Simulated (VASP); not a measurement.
Wanted: the native input for a VASP 6.6.1 run.

| Quantity | Value |
| --- | --- |
| Task | single point |
| Functional | PBEsol |
| Potentials or basis | VASP PAW PBE potentials, release 64 (Bi_d, N) |
| Cutoff | 520 eV |
| k mesh | 10 × 10 × 6 |
| Occupations | gaussian, width 0.05 eV |
| Spin | no spin polarisation |
| Dipole correction | no |
| Further INCAR settings | ALGO = Normal; EDIFF = 1e-07; NBANDS = 28 |

The structure of BiN lies in POSCAR:

```
BiN
1.0
    3.4892826067      0.0000000000     -0.0348928261
   -1.7446413033      3.0218073784      0.0174464130
   -0.0635121580      0.0000000000      6.3512157958
Bi N
2 2
Direct
    0.0000000000      0.0000000000      0.0000000000
    0.0000000000      0.0000000000      0.5000000000
    0.3333333333      0.6666666667      0.2500000000
    0.6666666667      0.3333333333      0.7500000000
```

These files were run (other wordings do the same):

INCAR

```
  PREC = Accurate
  ENCUT = 520
  EDIFF = 1E-7
  ISMEAR = 0
  SIGMA = 0.05
  LREAL = False
  LASPH = True
  NELM = 100
  ALGO = Normal
  ISIF = 2
  LWAVE = False
  LCHARG = False
  GGA = PS
  NBANDS = 28
```

KPOINTS

```
Automatic mesh
0
Gamma
  10 10 6
```

Potentials or basis: VASP PAW PBE potentials, release 64 (Bi_d, N).

The run is started by

```bash
$ cat potpaw_PBE.64/Bi_d/POTCAR potpaw_PBE.64/N/POTCAR > POTCAR
$ mpirun -np 1 vasp_std > vasp.out
```

It gave:

```
Pressure               : 0.1 GPa
Largest force          : 0.007 eV/Å
Band gap on the k mesh : zero (band 20 reaches 9.46 eV, above the bottom of band 21 at 8.38 eV)
```

Caveat: the PAW data sets were made with another functional, which shifts forces and pressure a little; spin-orbit coupling is left out, which moves the levels of the heavy elements.

It took 2 min on 1 thread of Intel(R) Xeon(R) 6975P-C (Granite Rapids), with other jobs on the host, peak memory 0.37 GiB.
